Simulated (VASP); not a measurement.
Wanted: the native input for a VASP 6.6.1 run.

- Task: single point
- Functional: PBEsol
- Potentials or basis: VASP PAW PBE potentials, release 64 (Si, O)
- Cutoff: 520 eV
- k mesh: 2 × 2 × 2, shifted
- Occupations: gaussian, width 0.01 eV
- Spin: no spin polarisation
- Dipole correction: no
- k mesh for the DOS: 3 × 3 × 3
- Occupations for the DOS: gaussian
- Further INCAR settings: ALGO = Normal; EDIFF = 1e-06; NBANDS = 34

The system is SiO2.

```xyz
9
Lattice="3.9756 2.2953 2.6165 -3.9756 2.2953 2.6165 0.0000 -4.5906 2.6165" Properties=species:S:1:pos:R:3 pbc="T T T"
Si    1.7148    0.0000    3.9248
Si   -0.8574    1.4851    3.9248
Si   -0.8574   -1.4851    3.9248
O    -1.5148    0.0000    3.9248
O     0.7574   -1.3118    3.9248
O     0.7574    1.3118    3.9248
O    -1.3259   -2.2940    2.6165
O    -1.3237    2.2953    2.6165
O     2.6496   -0.0013    2.6165
```

These files were run (other wordings do the same):

POSCAR

```
SiO2
1.0
    3.9755720000      2.2952975644      2.6165426667
   -3.9755720000      2.2952975644      2.6165426667
    0.0000000000     -4.5905951288      2.6165426667
Si O
3 6
Direct
    0.7156710000      0.2843290000      0.5000000000
    0.5000000000      0.7156710000      0.2843290000
    0.2843290000      0.5000000000      0.7156710000
    0.3094880000      0.6905120000      0.5000000000
    0.5000000000      0.3094880000      0.6905120000
    0.6905120000      0.5000000000      0.3094880000
    0.0000000000      0.3335186667      0.6664813333
    0.3335186667      0.6664813333      0.0000000000
    0.6664813333      0.0000000000      0.3335186667
```

INCAR.step1

```
ALGO = Normal
EDIFF = 1E-6
ENCUT = 520
GGA = PS
GGA_COMPAT = False
ISIF = 2
ISMEAR = 0
LASPH = True
LCHARG = True
LORBIT = 11
LREAL = False
LWAVE = False
NBANDS = 34
NEDOS = 2001
NELM = 120
PREC = Accurate
SIGMA = 0.01
```

KPOINTS.step1

```
Automatic mesh
0
Gamma
  2 2 2
  0.5 0.5 0.5
```

INCAR.step2

```
ALGO = Normal
EDIFF = 1E-6
ENCUT = 520
GGA = PS
GGA_COMPAT = False
ICHARG = 11
ISIF = 2
ISMEAR = 0
LASPH = True
LCHARG = False
LORBIT = 11
LREAL = False
LWAVE = False
NBANDS = 34
NEDOS = 1001
NELM = 120
PREC = Accurate
SIGMA = 0.01
```

KPOINTS.step2

```
k-points
0
Gamma
  3 3 3
```

Potentials or basis: VASP PAW PBE potentials, release 64 (Si, O).

Run with:

```console
$ cat potpaw_PBE.64/Si/POTCAR potpaw_PBE.64/O/POTCAR > POTCAR
$ cp INCAR.step1 INCAR
$ cp KPOINTS.step1 KPOINTS
$ mpirun -np 1 vasp_std > vasp.out
$ cp INCAR.step2 INCAR
$ cp KPOINTS.step2 KPOINTS
$ mpirun -np 1 vasp_std > vasp.out
```

It gave:

```yaml
Valence_electrons_inside_the_program's_atomic_spheres: Si 1.67; O 5.22, 5.24 (each value once)
```

Caveat: the k points lie up to 0.61 Å⁻¹ apart.

It took 14 s on 1 thread of Intel(R) Xeon(R) 6975P-C (Granite Rapids) (shared host), peak memory 0.22 GiB.
